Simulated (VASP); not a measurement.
# InGa3As4 (Cm) in VASP: notebook

InGa3As4 is run at these levels: PBE; tasks: single point.

Program: VASP 6.6.1. These are calculated values, not measurements. Logs are shortened: lines on timing, memory, paths and dates and some standing lists are left out, and cuts for length are marked.

### Step 1. The cell of the first run

The structure is monoclinic, space group Cm (No. 8). Conventional cell: a = 13.547 Å, b = 4.083 Å, c = 7.085 Å, α = 90.00°, β = 99.96°, γ = 90.00°. Ga (site symmetry m) has 4 As at 2.46 to 2.50 Å within 3.2 Å. Ga (site symmetry m) has 4 As at 2.45 to 2.49 Å within 3.2 Å. Within 3.2 Å of Ga (site symmetry m) lie 4 As at 2.43 to 2.47 Å. Within 3.4 Å of In (site symmetry m) lie 4 As at 2.59 to 2.63 Å. Within 3.3 Å of As (site symmetry m) lie 3 Ga at 2.48 Å and 1 In at 2.63 Å. As (site symmetry m) has 4 Ga at 2.47 to 2.50 Å within 3.3 Å. As (site symmetry m) has 3 Ga at 2.46 Å and 1 In at 2.61 Å within 3.2 Å. Within 3.2 Å of As (site symmetry m) lie 2 Ga at 2.43 to 2.45 Å and 2 In at 2.59 Å.

### Step 2. Single point, PBE

File INCAR:

```
SYSTEM = InGa3As4
PREC = Accurate ; ENCUT = 520
EDIFF = 1E-7 ; ISMEAR = -1
SIGMA = 0.02 ; LREAL = .False.
LASPH = .True. ; NELM = 80
ALGO = Normal ; ISIF = 2
LWAVE = .False. ; LCHARG = .False.
GGA = PE ; NBANDS = 46
```

File KPOINTS:

```
Automatic mesh
0
Gamma
  6 6 4
  0 0 0
```

File POSCAR:

```
InGa3As4
1.0
    6.7733696235     -2.0414635386      0.0032029946
    6.7733696235      2.0414635386      0.0032029946
   -1.2282251603      0.0000000000      6.9776149337
Ga In As
3 1 4
Direct
   -0.0024167965     -0.0024167965     -0.0053758825
    0.5023734574      0.5023734574      0.5053864234
    0.2504687495      0.2504687495      0.7497981838
    0.7492254738      0.7492254738      0.2492883982
    0.5521990259      0.5521990259      0.1839865039
    0.0654877534      0.0654877534      0.6887357024
    0.8136268939      0.8136268939      0.9230750837
    0.3190354428      0.3190354428      0.4551055869
```

Potentials or basis: VASP PAW PBE potentials, release 64 (Ga_d, In_d, As).

The run is started by

```
> cat potpaw_PBE.64/Ga_d/POTCAR potpaw_PBE.64/In_d/POTCAR potpaw_PBE.64/As/POTCAR > POTCAR
> mpirun -np 1 vasp_std > vasp.out
```

OUTCAR:

```text
SYSTEM = InGa3As4
   PREC = Accurate
   ENCUT = 520
   EDIFF = 1E-7
   ISMEAR = -1
   LREAL = .False.
   LASPH = .True.
   NELM = 80
   ISIF = 2
   GGA = PE

 ion  position               nearest neighbor table
   1  0.998  0.998  0.995-   7 2.46   5 2.48   5 2.48   6 2.50
   2  0.502  0.502  0.505-   8 2.45   5 2.48   6 2.49   6 2.49
   3  0.250  0.250  0.750-   8 2.43   7 2.46   7 2.46   6 2.47
   4  0.749  0.749  0.249-   8 2.59   8 2.59   7 2.61   5 2.63
   5  0.552  0.552  0.184-   1 2.48   1 2.48   2 2.48   4 2.63
   6  0.065  0.065  0.689-   3 2.47   2 2.49   2 2.49   1 2.50
   7  0.814  0.814  0.923-   1 2.46   3 2.46   3 2.46   4 2.61
   8  0.319  0.319  0.455-   3 2.43   2 2.45   4 2.59   4 2.59

  LATTYP: Found a base centered monoclinic cell.
 ALAT       =    13.5467407616
 B/A-ratio  =     0.3013955275
 C/A-ratio  =     0.5229958096
 COS(beta)  =    -0.1728926883

  Lattice vectors:

 A1 = (   6.7733696235,  -2.0414635386,   0.0032029946)
 A2 = (   6.7733696235,   2.0414635386,   0.0032029946)
 A3 = (  -1.2282251603,   0.0000000000,   6.9776149337)

Analysis of symmetry for initial positions (statically):
=====================================================================
 Subroutine PRICEL returns:
 Original cell was already a primitive cell.

 Routine SETGRP: Setting up the symmetry group for a
 base centered monoclinic supercell.

 Subroutine GETGRP returns: Found  2 space group operations
 (whereof  2 operations were pure point group operations)
 out of a pool of  4 trial point group operations.

The static configuration has the point symmetry C_1h.

Analysis of symmetry for dynamics (positions and initial velocities):
=====================================================================
 Subroutine PRICEL returns:
 Original cell was already a primitive cell.

 Routine SETGRP: Setting up the symmetry group for a
 base centered monoclinic supercell.

 Subroutine GETGRP returns: Found  2 space group operations
 (whereof  2 operations were pure point group operations)
 out of a pool of  4 trial point group operations.

The dynamic configuration has the point symmetry C_1h.

 Subroutine INISYM returns: Found  2 space group operations
 (whereof  2 operations are pure point group operations),
 and found     1 'primitive' translations

----------------------------------------------------------------------------------------

                                     Primitive cell

  volume of cell :     192.9832

  direct lattice vectors                    reciprocal lattice vectors
     6.773369623 -2.041463539  0.003202995     0.073812358 -0.244922327  0.012992720
     6.773369623  2.041463539  0.003202995     0.073812358  0.244922327  0.012992720
    -1.228225160  0.000000000  6.977614934    -0.000067765  0.000000000  0.143303518

  length of vectors
     7.074328215  7.074328215  7.084888652     0.256132819  0.256132819  0.143303534

  position of ions in fractional coordinates (direct lattice)
     0.997583203  0.997583203  0.994624118
     0.502373457  0.502373457  0.505386423
     0.250468750  0.250468750  0.749798184
     0.749225474  0.749225474  0.249288398
     0.552199026  0.552199026  0.183986504
     0.065487753  0.065487753  0.688735702
     0.813626894  0.813626894  0.923075084
     0.319035443  0.319035443  0.455105587

  ion indices of the primitive-cell ions
   primitive index   ion index
                 1           1
                 2           2
                 3           3
                 4           4
                 5           5
                 6           6
                 7           7
                 8           8

----------------------------------------------------------------------------------------

 KPOINTS: Automatic mesh

Automatic generation of k-mesh.
 Grid dimensions read from file:
 generate k-points for:    6    6    4

 Generating k-lattice:

  Cartesian coordinates                     Fractional coordinates (reciprocal lattice)
     0.012302060 -0.040820388  0.002165453     0.166666667 -0.000000000 -0.000000000
     0.012302060  0.040820388  0.002165453    -0.000000000  0.166666667 -0.000000000
    -0.000016941  0.000000000  0.035825880     0.000000000  0.000000000  0.250000000

  Length of vectors
     0.042688803  0.042688803  0.035825884

  Shift w.r.t. Gamma in fractional coordinates (k-lattice)
     0.000000000  0.000000000  0.000000000

 Subroutine IBZKPT returns following result:
 ===========================================

 Found     47 irreducible k-points:

 Following reciprocal coordinates:
            Coordinates               Weight
  0.000000  0.000000  0.000000      1.000000
  0.166667  0.000000  0.000000      4.000000
  0.333333 -0.000000 -0.000000      4.000000
  0.500000  0.000000 -0.000000      2.000000
  0.166667  0.166667  0.000000      2.000000
  0.333333  0.166667 -0.000000      4.000000
[... 16 lines left out ...]
 -0.333333  0.166667  0.250000      4.000000
 -0.166667  0.166667  0.250000      4.000000
 [... further k-points ...]
   k-points           NKPTS =     47   k-points in BZ     NKDIM =     47   number of bands    NBANDS=     46
   number of dos      NEDOS =    301   number of ions     NIONS =      8
   total plane-waves  NPLWV = 157464
   dimension x,y,z NGX =    54 NGY =   54 NGZ =   54
   dimension x,y,z NGXF=   108 NGYF=  108 NGZF=  108
   ions per type =               3   1   4
   NGX,Y,Z   is equivalent  to a cutoff of  12.69, 12.69, 12.67 a.u.
   NGXF,Y,Z  is equivalent  to a cutoff of  25.38, 25.38, 25.34 a.u.
 SYSTEM =  InGa3As4
   PREC   = accura    normal or accurate (medium, high low for compatibility)
   ISTART =      0    job   : 0-new  1-cont  2-samecut
   ICHARG =      2    charge: 1-file 2-atom 10-const
   ISPIN  =      1    spin polarized calculation?
   LNONCOLLINEAR =      F non collinear calculations
   LSORBIT =      F    spin-orbit coupling
   LASPH  =      T    aspherical Exc in radial PAW
   ENCUT  =  520.0 eV  38.22 Ry    6.18 a.u.  13.15 13.15 13.17*2*pi/ulx,y,z
   NELM   =     80;   NELMIN=  2; NELMDL= -5     # of ELM steps
   EDIFF  = 0.1E-06   stopping-criterion for ELM
   LREAL  =      F    real-space projection
   EDIFFG = 0.1E-05   stopping-criterion for IOM
   NSW    =      0    number of steps for IOM
   IBRION =     -1    ionic relax: 0-MD 1-quasi-New 2-CG
   NFREE  =      0    steps in history (QN), initial steepest desc. (CG)
   ISIF   =      2    stress and relaxation
   ISYM   =      2    0-nonsym 1-usesym 2-fastsym
   POTIM  = 0.5000    time-step for ionic-motion
   TEBEG  =    0.0;   TEEND  =   0.0 temperature during run
   PSTRESS=    0.0 pullay stress
   NELECT =      72.0000    total number of electrons
   NUPDOWN=      -1.0000    fix difference up-down
   EMIN   =  10.00;   EMAX   =-10.00  energy-range for DOS
   EFERMI =   0.00;   METHOD = LEGACY
   ISMEAR =    -1;   SIGMA  =   0.02  broadening in eV -4-tet -1-fermi 0-gaus
   EFERMI_NEDOS =   21; number of points for ismear=-14 and -15
   IALGO  =     38    algorithm
   IMIX   =      4    mixing-type and parameters
     AMIX     =   0.40;   BMIX     =  1.00
     AMIX_MAG =   1.60;   BMIX_MAG =  1.00
  volume/ion in A,a.u.               =      24.12       162.79
  Fermi-wavevector in a.u.,A,eV,Ry     =   1.178544  2.227125 18.898030  1.388966
  Thomas-Fermi vector in A             =   2.314871
   LORBIT       =      0    0 simple, 1 ext, 2 COOP (PROOUT), +10 PAW based schemes
   GGA     = PE    functional components
   LHFCALC =     F    Hartree Fock is set to
   AEXX    =    0.0000 exact exchange contribution
   IVDW    =     0    specifies the selected vdW correction
   LEPSILON=     F    determine dielectric tensor
   LRPA    =     F    only Hartree local field effects (RPA)
 non-spin polarized calculation
  energy-cutoff  :      520.00
  volume of cell :      192.98
 maximum number of plane-waves:      5238
 NGX is ok and might be reduce to    54
   NGX = 27   NGY = 27   NGZ = 27

 number of electron      72.0000005 magnetization

 Free energy of the ion-electron system (eV)
  ---------------------------------------------------
  ext. energy  EPLUGINS =         0.00000000
  ---------------------------------------------------
  free energy    TOTEN  =       -32.34024472 eV

  energy without entropy =      -32.33993664  energy(sigma->0) =      -32.34009068

 E-fermi :   4.0865     XC(G=0):  -9.4024

 val. band max:        4.0581431201   @ k =   0.0000   0.0000   0.0000
 cond. band min:       4.1127726818   @ k =   0.0000   0.0000   0.0000
 fundamental gap:      0.0546295617
 Fermi energy:         4.0864652650

 k-point     1 :       0.0000    0.0000    0.0000
  band No.  band energies     occupation
      1     -10.8863      2.00000
      2     -10.8715      2.00000
      3     -10.8519      2.00000
      4     -10.8122      2.00000
      5     -10.8119      2.00000
      6     -10.7896      2.00000
[... 38 lines left out ...]
     45       8.5387      0.00000
     46       8.6733      0.00000

 k-point     2 :       0.1667    0.0000    0.0000
  band No.  band energies     occupation
      1     -10.8848      2.00000
      2     -10.8721      2.00000
      3     -10.8540      2.00000
      4     -10.8198      2.00000
      5     -10.8076      2.00000
      6     -10.7919      2.00000
[... 38 lines left out ...]
     45       8.4365      0.00000
     46       8.6713      0.00000

 k-point     3 :       0.3333   -0.0000   -0.0000
  band No.  band energies     occupation
      1     -10.8847      2.00000
      2     -10.8763      2.00000
      3     -10.8574      2.00000
      4     -10.8362      2.00000
      5     -10.7992      2.00000
      6     -10.7926      2.00000
[... 38 lines left out ...]
     45       9.3416      0.00000
     46       9.5229      0.00000

 k-point     4 :       0.5000    0.0000   -0.0000
  band No.  band energies     occupation
      1     -10.8864      2.00000
      2     -10.8798      2.00000
      3     -10.8566      2.00000
      4     -10.8464      2.00000
      5     -10.7958      2.00000
      6     -10.7915      2.00000
[... 920 lines left out ...]
     45       8.9594      0.00000
     46       9.0400      0.00000

 k-point    23 :      -0.3333    0.1667    0.2500
  band No.  band energies     occupation
      1     -10.8892      2.00000
      2     -10.8834      2.00000
      3     -10.8562      2.00000
      4     -10.8444      2.00000
      5     -10.7944      2.00000
      6     -10.7906      2.00000
[... 38 lines left out ...]
     45       9.3090      0.00000
     46       9.6098      0.00000

 k-point    24 :      -0.1667    0.1667    0.2500
  band No.  band energies     occupation
      1     -10.8861      2.00000
      2     -10.8800      2.00000
      3     -10.8539      2.00000
      4     -10.8362      2.00000
      5     -10.7977      2.00000
      6     -10.7929      2.00000
[... 38 lines left out ...]
     45       9.0821      0.00000
     46       9.6099      0.00000

 [... further k-points ...]
[... 5 lines left out ...]
  --------------------------------------------------------------------------------------
  -------------------------------------------------------------------------------------
  Total        3.2244441      3.2491788      3.2102947      0.0000000      0.0000000     -0.0071048
  in kB       26.7698468     26.9751988     26.6523762      0.0000000      0.0000000     -0.0589854
  external PRESSURE =      26.7991406 kB  Pullay stress =       0.0000000 kB

 VOLUME and BASIS-vectors are now :
 -----------------------------------------------------------------------------
  energy-cutoff  :      520.00
  volume of cell :      192.98
      direct lattice vectors                 reciprocal lattice vectors
     6.773369623 -2.041463539  0.003202995     0.073812358 -0.244922327  0.012992720
     6.773369623  2.041463539  0.003202995     0.073812358  0.244922327  0.012992720
    -1.228225160  0.000000000  6.977614934    -0.000067765  0.000000000  0.143303518

 POSITION                                       TOTAL-FORCE (eV/Angst)
 -----------------------------------------------------------------------------------
     12.29238      0.00000      6.94649         0.037336      0.000000     -0.000904
      6.18479      0.00000      3.52961         0.038027      0.000000      0.009978
      2.47211      0.00000      5.23341        -0.036820      0.000000      0.020144
      9.84338      0.00000      1.74424        -0.023282      0.000000     -0.023094
      7.25452      0.00000      1.28732         0.000093      0.000000      0.001780
      0.04122      0.00000      4.80615        -0.012564      0.000000      0.000575
      9.88825      0.00000      6.44607        -0.009398      0.000000      0.012347
      3.76292      0.00000      3.17760         0.006608      0.000000     -0.020828
 -----------------------------------------------------------------------------------
    total drift:                                0.000525      0.000000     -0.000104

  FREE ENERGIE OF THE ION-ELECTRON SYSTEM (eV)
  ---------------------------------------------------
  free  energy   TOTEN  =       -32.3402447193 eV

  energy  without entropy=      -32.3399366440  energy(sigma->0) =      -32.34009068
```

It took 8 min on 1 thread of Oxide Virtual Turin-like, shared host; peak memory 0.61 GiB.

Results:

```yaml
Free_energy: -32.3402 eV
Pressure: 2.7 GPa
Largest_force: 0.042 eV/Å
Band_gap_on_the_k_mesh: 0.05 eV
```

Forces on the atoms (eV/Å):
```
Ga   0.037  0.000 -0.001
Ga   0.038  0.000  0.010
Ga  -0.037  0.000  0.020
In  -0.023  0.000 -0.023
As   0.000  0.000  0.002
As  -0.013  0.000  0.001
As  -0.009  0.000  0.012
As   0.007  0.000 -0.021
```

Caveat: semilocal functionals underestimate gaps, and a narrow one can read as zero; spin-orbit coupling is left out, which moves the levels of the heavy elements.

### Step 3. Single point, PBE

This run uses another cell than the first one, of 25.13 Å³/atom.

File INCAR:

```
SYSTEM = InGa3As4
ALGO     = Normal         ! electronic algorithm
EDIFF    = 1E-6           ! SCF threshold, eV
ENCUT    = 520            ! plane-wave cutoff, eV
GGA      = PE             ! functional
ISIF     = 2              ! what is computed and relaxed
ISMEAR   = -1             ! smearing method
LASPH    = .True.         ! aspherical terms in the spheres
LCHARG   = .False.        ! write CHGCAR
LREAL    = .False.        ! projectors in reciprocal space
LWAVE    = .False.        ! write WAVECAR
NBANDS   = 46             ! bands
NELM     = 100            ! most SCF steps
PREC     = Accurate       ! precision mode
SIGMA    = 0.02           ! smearing width, eV
```

File KPOINTS:

```
k-points
0
Gamma
  6 6 4
  0 0 0
```

File POSCAR:

```
InGa3As4
1.0
    6.8660112893     -2.0699713944      0.0016328335
    6.8660112893      2.0699713944      0.0016328335
   -1.2466862887      0.0000000000      7.0722894299
Ga In As
3 1 4
Direct
   -0.0022599867     -0.0022599867     -0.0051403867
    0.5023488413      0.5023488413      0.5051765735
    0.2502972891      0.2502972891      0.7497414440
    0.7492871330      0.7492871330      0.2492597109
    0.5525464435      0.5525464435      0.1841032010
    0.0652844341      0.0652844341      0.6887144557
    0.8136417765      0.8136417765      0.9234553215
    0.3188540693      0.3188540693      0.4546896800
```

Potentials or basis: VASP PAW PBE potentials, release 64 (Ga_d, In_d, As).

The run is started by

```
> cat potpaw_PBE.64/Ga_d/POTCAR potpaw_PBE.64/In_d/POTCAR potpaw_PBE.64/As/POTCAR > POTCAR
> mpirun -np 1 vasp_std > vasp.out
```

OUTCAR:

```text
SYSTEM = InGa3As4
   EDIFF = 1E-6
   ENCUT = 520
   GGA = PE
   ISIF = 2
   ISMEAR = -1
   LASPH = .True.
   LREAL = .False.
   NELM = 100
   PREC = Accurate

 ion  position               nearest neighbor table
   1  0.998  0.998  0.995-   7 2.49   5 2.52   5 2.52   6 2.53
   2  0.502  0.502  0.505-   8 2.48   5 2.52   6 2.52   6 2.52
   3  0.250  0.250  0.750-   8 2.46   7 2.49   7 2.49   6 2.50
   4  0.749  0.749  0.249-   8 2.62   8 2.62   7 2.64   5 2.66
   5  0.553  0.553  0.184-   2 2.52   1 2.52   1 2.52   4 2.66
   6  0.065  0.065  0.689-   3 2.50   2 2.52   2 2.52   1 2.53
[... 1392 lines left out ...]
  Total        0.1888112      0.1876137      0.1830596      0.0000000      0.0000000      0.0046773
  in kB        1.5047396      1.4951955      1.4589018      0.0000000      0.0000000      0.0372761
  external PRESSURE =       1.4862790 kB  Pullay stress =       0.0000000 kB

 VOLUME and BASIS-vectors are now :
 -----------------------------------------------------------------------------
  energy-cutoff  :      520.00
  volume of cell :      201.04
      direct lattice vectors                 reciprocal lattice vectors
     6.866011289 -2.069971394  0.001632833     0.072819432 -0.241549232  0.012836435
     6.866011289  2.069971394  0.001632833     0.072819432  0.241549232  0.012836435
    -1.246686289  0.000000000  7.072289430    -0.000033625  0.000000000  0.141391001

 POSITION                                       TOTAL-FORCE (eV/Angst)
 -----------------------------------------------------------------------------------
     12.46071      0.00000      7.03919         0.000203      0.000000     -0.001333
      6.26847      0.00000      3.57440         0.001945      0.000000      0.001780
      2.50240      0.00000      5.30321         0.001316      0.000000      0.000280
      9.97848      0.00000      1.76528        -0.001872      0.000000     -0.001372
      7.35806      0.00000      1.30384         0.005488      0.000000      0.000992
      0.03788      0.00000      4.87100        -0.000691      0.000000     -0.000059
     10.02169      0.00000      6.53360        -0.003221      0.000000      0.004084
      3.81166      0.00000      3.21674        -0.003168      0.000000     -0.004372
 -----------------------------------------------------------------------------------
    total drift:                                0.000518     -0.000000      0.000266

  FREE ENERGIE OF THE ION-ELECTRON SYSTEM (eV)
  ---------------------------------------------------
  free  energy   TOTEN  =       -32.4099690809 eV

  energy  without entropy=      -32.4095550688  energy(sigma->0) =      -32.40976207
```

It took 9 min on 1 thread of Oxide Virtual Turin-like, shared host; peak memory 0.62 GiB.

Results:

| Property | Result |
| --- | --- |
| Free energy | -32.4100 eV |
| Pressure | 0.1 GPa |
| Largest force | 0.006 eV/Å |
| Band gap on the k mesh | 0.05 eV |

Forces on the atoms (eV/Å):
```
Ga   0.000  0.000 -0.001
Ga   0.002  0.000  0.002
Ga   0.001  0.000  0.000
In  -0.002  0.000 -0.001
As   0.005  0.000  0.001
As  -0.001  0.000  0.000
As  -0.003  0.000  0.004
As  -0.003  0.000 -0.004
```

Caveat: semilocal functionals underestimate gaps, and a narrow one can read as zero; spin-orbit coupling is left out, which moves the levels of the heavy elements.
